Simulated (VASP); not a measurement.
Here is a VASP 6.6.1 calculation.

INCAR

```
PREC = Accurate
ENCUT = 520
EDIFF = 1E-7
ISMEAR = -1
SIGMA = 0.1
LREAL = False
LASPH = True
NELM = 100
ALGO = Normal
ISIF = 2
LWAVE = False
LCHARG = False
NBANDS = 16
```

Contents of KPOINTS:

```
regular mesh
0
Gamma
  12 12 12
```

File POSCAR:

```
Li2Cu
1.0
    0.0000000000      2.7759030000      0.0000000000
    2.7759030000      0.0000000000      0.0000000000
    1.3879520000      1.3879520000     -4.8753690000
Li Cu
2 1
Direct
    0.3400000000      0.3400000000      0.3200000000
    0.6600000000      0.6600000000      0.6800000000
    0.0000000000      0.0000000000      0.0000000000
```

Potentials or basis: VASP PAW LDA potentials, release 64 (Li_sv, Cu).

The run is started by

```console
$ cat potpaw_LDA.64/Li_sv/POTCAR potpaw_LDA.64/Cu/POTCAR > POTCAR
$ mpirun -np 1 vasp_std > vasp.out
```

(1) What does it give for the largest force?

(2) Estimate the band gap on the k mesh.

## Answers

(1) 0.378 eV/Å.

(2) zero (an odd number of electrons rules out a gap without spin polarisation).

A run of the LDA single point behind this (3 atoms in its input) took 2.4 min (wall time) on one MPI rank of AMD EPYC 7R43 (Zen 3). The host was shared, so the time is rough.
